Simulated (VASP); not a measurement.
# K (Pm-3m) in VASP: relaxation of cell and atoms with PBEsol

Aim: the relaxation of cell and atoms of K with PBEsol.

Everything below comes from runs of VASP 6.6.1. Logs are shortened: lines on timing, memory, paths and dates and some standing lists are left out, and cuts for length are marked.

## 1. The cell of the first run

Symmetry: Pm-3m, No. 221, cubic system. The conventional cell has a = 4.280 Å, b = 4.280 Å, c = 4.280 Å, α = 90.00°, β = 90.00°, γ = 90.00°. K (site symmetry m-3m) has 6 K at 4.28 Å within 5.6 Å.

This isn't the form of K at room conditions, which is bcc.

## 2. Relaxation of cell and atoms, PBEsol

Contents of INCAR:

```
SYSTEM = K
  ALGO = Normal
  EDIFF = 1E-7
  EDIFFG = -0.03
  ENCUT = 500
  GGA = PS
  GGA_COMPAT = .False.
  IBRION = 2
  ISIF = 3
  ISMEAR = -1
  LASPH = .True.
  LCHARG = .False.
  LREAL = .False.
  LWAVE = .False.
  NELM = 120
  NELMIN = 4
  NSW = 60
  PREC = Accurate
  SIGMA = 0.1
```

Contents of KPOINTS:

```
k-points
0
Gamma
  5 5 5
  0 0 0
```

Contents of POSCAR:

```
K
1.0
    4.2800000000      0.0000000000      0.0000000000
    0.0000000000      4.2800000000      0.0000000000
    0.0000000000      0.0000000000      4.2800000000
K
1
Direct
    0.0000000000      0.0000000000      0.0000000000
```

Potentials or basis: VASP PAW PBE potentials, release 64 (K_sv).

Started as:

```bash
$ cat potpaw_PBE.64/K_sv/POTCAR > POTCAR
$ mpirun -np 1 vasp_std > vasp.out
```

OUTCAR:

```text
SYSTEM = K
   EDIFF = 1E-7
   EDIFFG = -0.03
   ENCUT = 500
   GGA = PS
   IBRION = 2
   ISIF = 3
   ISMEAR = -1
   LASPH = .True.
   LREAL = .False.
   NELM = 120
   NELMIN = 4
   NSW = 60
   PREC = Accurate

 ion  position               nearest neighbor table
   1  0.000  0.000  0.000-

  LATTYP: Found a simple cubic cell.
 ALAT       =     4.2800000000

  Lattice vectors:

 A1 = (   4.2800000000,   0.0000000000,   0.0000000000)
 A2 = (   0.0000000000,   4.2800000000,   0.0000000000)
 A3 = (   0.0000000000,   0.0000000000,   4.2800000000)

Analysis of symmetry for initial positions (statically):
=====================================================================
 Subroutine PRICEL returns:
 Original cell was already a primitive cell.

 Routine SETGRP: Setting up the symmetry group for a
 simple cubic supercell.

 Subroutine GETGRP returns: Found 48 space group operations
 (whereof 48 operations were pure point group operations)
 out of a pool of 48 trial point group operations.

The static configuration has the point symmetry O_h .

Analysis of symmetry for dynamics (positions and initial velocities):
=====================================================================
 Subroutine PRICEL returns:
 Original cell was already a primitive cell.

 Routine SETGRP: Setting up the symmetry group for a
 simple cubic supercell.

 Subroutine GETGRP returns: Found 48 space group operations
 (whereof 48 operations were pure point group operations)
 out of a pool of 48 trial point group operations.

The dynamic configuration has the point symmetry O_h .

 Subroutine INISYM returns: Found 48 space group operations
 (whereof 48 operations are pure point group operations),
 and found     1 'primitive' translations

----------------------------------------------------------------------------------------

                                     Primitive cell

  volume of cell :      78.4028

  direct lattice vectors                    reciprocal lattice vectors
     4.280000000  0.000000000  0.000000000     0.233644860  0.000000000  0.000000000
     0.000000000  4.280000000  0.000000000     0.000000000  0.233644860  0.000000000
     0.000000000  0.000000000  4.280000000     0.000000000  0.000000000  0.233644860

  length of vectors
     4.280000000  4.280000000  4.280000000     0.233644860  0.233644860  0.233644860

  position of ions in fractional coordinates (direct lattice)
     0.000000000  0.000000000  0.000000000

  ion indices of the primitive-cell ions
   primitive index   ion index
                 1           1

----------------------------------------------------------------------------------------

 KPOINTS: k-points

Automatic generation of k-mesh.
 Grid dimensions read from file:
 generate k-points for:    5    5    5

 Generating k-lattice:

  Cartesian coordinates                     Fractional coordinates (reciprocal lattice)
     0.046728972  0.000000000  0.000000000     0.200000000  0.000000000  0.000000000
     0.000000000  0.046728972  0.000000000     0.000000000  0.200000000  0.000000000
     0.000000000  0.000000000  0.046728972     0.000000000  0.000000000  0.200000000

  Length of vectors
     0.046728972  0.046728972  0.046728972

  Shift w.r.t. Gamma in fractional coordinates (k-lattice)
     0.000000000  0.000000000  0.000000000

 Subroutine IBZKPT returns following result:
 ===========================================

[... 31 lines left out ...]
   NELM   =    120;   NELMIN=  4; NELMDL= -5     # of ELM steps
   EDIFF  = 0.1E-06   stopping-criterion for ELM
   LREAL  =      F    real-space projection
   EDIFFG = -.3E-01   stopping-criterion for IOM
   NSW    =     60    number of steps for IOM
   IBRION =      2    ionic relax: 0-MD 1-quasi-New 2-CG
   NFREE  =      1    steps in history (QN), initial steepest desc. (CG)
   ISIF   =      3    stress and relaxation
   ISYM   =      2    0-nonsym 1-usesym 2-fastsym
   POTIM  = 0.5000    time-step for ionic-motion
   TEBEG  =    0.0;   TEEND  =   0.0 temperature during run
   PSTRESS=    0.0 pullay stress
   NELECT =       9.0000    total number of electrons
   NUPDOWN=      -1.0000    fix difference up-down
   EMIN   =  10.00;   EMAX   =-10.00  energy-range for DOS
   EFERMI =   0.00;   METHOD = LEGACY
   ISMEAR =    -1;   SIGMA  =   0.10  broadening in eV -4-tet -1-fermi 0-gaus
   EFERMI_NEDOS =   21; number of points for ismear=-14 and -15
   IALGO  =     38    algorithm
   IMIX   =      4    mixing-type and parameters
     AMIX     =   0.40;   BMIX     =  1.00
     AMIX_MAG =   1.60;   BMIX_MAG =  1.00
  volume/ion in A,a.u.               =      78.40       529.09
  Fermi-wavevector in a.u.,A,eV,Ry     =   0.795631  1.503525  8.612886  0.633029
  Thomas-Fermi vector in A             =   1.901997
   LORBIT       =      0    0 simple, 1 ext, 2 COOP (PROOUT), +10 PAW based schemes
   GGA     = PS    functional components
   LHFCALC =     F    Hartree Fock is set to
   AEXX    =    0.0000 exact exchange contribution
   IVDW    =     0    specifies the selected vdW correction
   LEPSILON=     F    determine dielectric tensor
   LRPA    =     F    only Hartree local field effects (RPA)
 conjugate gradient relaxation of ions
 non-spin polarized calculation
  energy-cutoff  :      500.00
  volume of cell :       78.40
 maximum number of plane-waves:      2004
 NGX is ok and might be reduce to    32

--------------------------------------- Ionic step        1  -------------------------------------------

 number of electron       9.0000000 magnetization

 Free energy of the ion-electron system (eV)
  ---------------------------------------------------
  ext. energy  EPLUGINS =         0.00000000
  ---------------------------------------------------
  free energy    TOTEN  =        -1.02991916 eV

  energy without entropy =       -0.99467934  energy(sigma->0) =       -1.01229925

------------------------ aborting loop because EDIFF is reached ----------------------------------------

  FORCE on cell =-STRESS in cart. coord.  units (eV):
  Direction    XX          YY          ZZ          XY          YZ          ZX
  --------------------------------------------------------------------------------------
  -------------------------------------------------------------------------------------
  Total       -0.0307598     -0.0307598     -0.0307598     -0.0000000      0.0000000     -0.0000000
  in kB       -0.6285828     -0.6285828     -0.6285828     -0.0000000      0.0000000     -0.0000000
  external PRESSURE =      -0.6285828 kB  Pullay stress =       0.0000000 kB

 VOLUME and BASIS-vectors are now :
 -----------------------------------------------------------------------------
  energy-cutoff  :      500.00
  volume of cell :       78.40
      direct lattice vectors                 reciprocal lattice vectors
     4.280000000  0.000000000  0.000000000     0.233644860  0.000000000  0.000000000
     0.000000000  4.280000000  0.000000000     0.000000000  0.233644860  0.000000000
     0.000000000  0.000000000  4.280000000     0.000000000  0.000000000  0.233644860

 POSITION                                       TOTAL-FORCE (eV/Angst)
 -----------------------------------------------------------------------------------
      0.00000      0.00000      0.00000         0.000000      0.000000      0.000000
 -----------------------------------------------------------------------------------
    total drift:                                0.000000      0.000000      0.000000

  FREE ENERGIE OF THE ION-ELECTRON SYSTEM (eV)
  ---------------------------------------------------
  free  energy   TOTEN  =        -1.0299191584 eV

  energy  without entropy=       -0.9946793430  energy(sigma->0) =       -1.01229925

--------------------------------------- Ionic step        2  -------------------------------------------

 number of electron       9.0000000 magnetization

 Free energy of the ion-electron system (eV)
  ---------------------------------------------------
  ext. energy  EPLUGINS =         0.00000000
  ---------------------------------------------------
  free energy    TOTEN  =        -1.03004412 eV

  energy without entropy =       -0.99484964  energy(sigma->0) =       -1.01244688

 E-fermi :  -0.3518     XC(G=0):  -5.5446

 val. band max:       -0.5933224063   @ k =   0.4000   0.2000   0.0000
 cond. band min:      -0.2722961808   @ k =   0.4000   0.2000   0.2000
 fundamental gap:      0.3210262255
 Fermi energy:        -0.3518159375

 k-point     1 :       0.0000    0.0000    0.0000
  band No.  band energies     occupation
      1     -32.4582      2.00000
      2     -15.9571      2.00000
      3     -15.9571      2.00000
      4     -15.9571      2.00000
      5      -2.3487      2.00000
      6       2.6254      0.00000
      7       2.6254      0.00000
      8       5.9524      0.00000
[... 89 lines left out ...]
 k-point    10 :       0.4000    0.4000    0.4000
  band No.  band energies     occupation
      1     -32.4456      2.00000
      2     -16.0215      2.00000
      3     -16.0205      2.00000
      4     -16.0205      2.00000
      5       1.2726      0.00000
      6       2.1477      0.00000
      7       2.1477      0.00000
      8       3.4982      0.00000

------------------------ aborting loop because EDIFF is reached ----------------------------------------

  FORCE on cell =-STRESS in cart. coord.  units (eV):
  Direction    XX          YY          ZZ          XY          YZ          ZX
  --------------------------------------------------------------------------------------
  -------------------------------------------------------------------------------------
  Total       -0.0250599     -0.0250599     -0.0250599      0.0000000      0.0000000     -0.0000000
  in kB       -0.5143909     -0.5143909     -0.5143909      0.0000000      0.0000000     -0.0000000
  external PRESSURE =      -0.5143909 kB  Pullay stress =       0.0000000 kB

 VOLUME and BASIS-vectors are now :
 -----------------------------------------------------------------------------
  energy-cutoff  :      500.00
  volume of cell :       78.05
      direct lattice vectors                 reciprocal lattice vectors
     4.273648765  0.000000000 -0.000000000     0.233992088  0.000000000 -0.000000000
    -0.000000000  4.273648765 -0.000000000    -0.000000000  0.233992088 -0.000000000
     0.000000000  0.000000000  4.273648765     0.000000000  0.000000000  0.233992088

 POSITION                                       TOTAL-FORCE (eV/Angst)
 -----------------------------------------------------------------------------------
      0.00000      0.00000      0.00000         0.000000      0.000000      0.000000
 -----------------------------------------------------------------------------------
    total drift:                                0.000000     -0.000000      0.000000

  FREE ENERGIE OF THE ION-ELECTRON SYSTEM (eV)
  ---------------------------------------------------
  free  energy   TOTEN  =        -1.0300441198 eV

  energy  without entropy=       -0.9948496365  energy(sigma->0) =       -1.01244688

 reached required accuracy - stopping structural energy minimisation
```

Run time: 7.4 s. Hardware: 1 thread of Intel Xeon 8481C, shared host; peak memory 0.17 GiB.

What came out:

| Quantity | Value |
| --- | --- |
| Free energy | -1.0300 eV |
| Relaxed volume | 78.05 Å³/atom |
| Relaxed cell | a = 4.274 Å, b = 4.274 Å, c = 4.274 Å, α = 90.00°, β = 90.00°, γ = 90.00° |
| Space group after relaxing (to 0.1 Å) | Pm-3m (No. 221) |
| Energy gained by relaxing | 0.1 meV/atom |
| Ionic steps | 2 |
| Pressure after relaxing | -0.1 GPa |
| Band gap on the k mesh | zero (an odd number of electrons rules out a gap without spin polarisation) |

The path:
| step | energy change (eV) | largest force (eV/Å) | pressure (GPa) | volume (Å³) |
| --- | --- | --- | --- | --- |
| 1 | 0.0000 | 0.0000 | -0.06 | 78.40 |
| 2 | -0.0001 | 0.0000 | -0.05 | 78.05 |

Final structure:
```cif
data_structure
_symmetry_space_group_name_H-M 'P 1'
_symmetry_Int_Tables_number 1
_cell_length_a 4.2736
_cell_length_b 4.2736
_cell_length_c 4.2736
_cell_angle_alpha 90.000
_cell_angle_beta 90.000
_cell_angle_gamma 90.000
_cell_volume 78.05
loop_
_atom_site_label
_atom_site_type_symbol
_atom_site_fract_x
_atom_site_fract_y
_atom_site_fract_z
_atom_site_occupancy
K1 K 0.00000 0.00000 0.00000 1
```

Caveat: the PAW data sets were made with another functional, which shifts forces and pressure a little.

The gap in the log of VASP goes by the Fermi energy; the results here count the filled bands.